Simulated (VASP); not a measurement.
Write the native input for VASP 6.6.1 that does the following.

```
Task                   : electric field gradients
Functional             : PBE
Potentials or basis    : VASP PAW PBE potentials, release 64 (Al, N)
Cutoff                 : 520 eV
k mesh                 : 11 × 11 × 6
Occupations            : fermi-dirac, width 0.02 eV
Spin                   : no spin polarisation
Dipole correction      : no
Further INCAR settings : ALGO = Normal; EDIFF = 1e-08; NBANDS = 16
```

The structure of AlN lies in POSCAR:

```
AlN
1.0
    3.1110021516      0.0000000000      0.0000000000
   -1.5555010758      2.6942068945      0.0000000000
    0.0000000000      0.0000000000      5.0277800000
Al N
2 2
Direct
    0.3333333333      0.6666666667      0.0000000000
    0.6666666667      0.3333333333      0.5000000000
    0.3333333333      0.6666666667      0.3850000000
    0.6666666667      0.3333333333      0.8850000000
```

This cell differs from its parent crystal: zz strain of +1 %.

These files were run (other wordings do the same):

INCAR

```
ALGO = Normal
EDIFF = 1E-8
ENCUT = 520
GGA = PE
GGA_COMPAT = False
ISIF = 2
ISMEAR = -1
LASPH = True
LCHARG = False
LEFG = True
LREAL = False
LWAVE = False
NBANDS = 16
NELM = 120
PREC = Accurate
SIGMA = 0.02
```

KPOINTS

```
k-points
0
Gamma
  11 11 6
```

Potentials or basis: VASP PAW PBE potentials, release 64 (Al, N).

Command:

```console
$ cat potpaw_PBE.64/Al/POTCAR potpaw_PBE.64/N/POTCAR > POTCAR
$ mpirun -np 1 vasp_std > vasp.out
```

Results of the run:

The pressure is 1.9 GPa, the largest force is 0.283 eV/Å and the band gap on the k mesh is 4.10 eV. The largest electric field gradient by atom is Al +10.8; N +2.5 V/Å².

Caveat: the cell differs from its parent crystal (zz strain of +1 %); the stress differs along the axes, from -2 to 4 GPa; without QUAD_EFG the Cq values of the log hold for a quadrupole moment of 1 mb, not for the nuclei.

Run time: 33 s on 1 thread of AMD EPYC 7R13 Processor (Zen 3), on a shared host, peak memory 0.14 GiB.
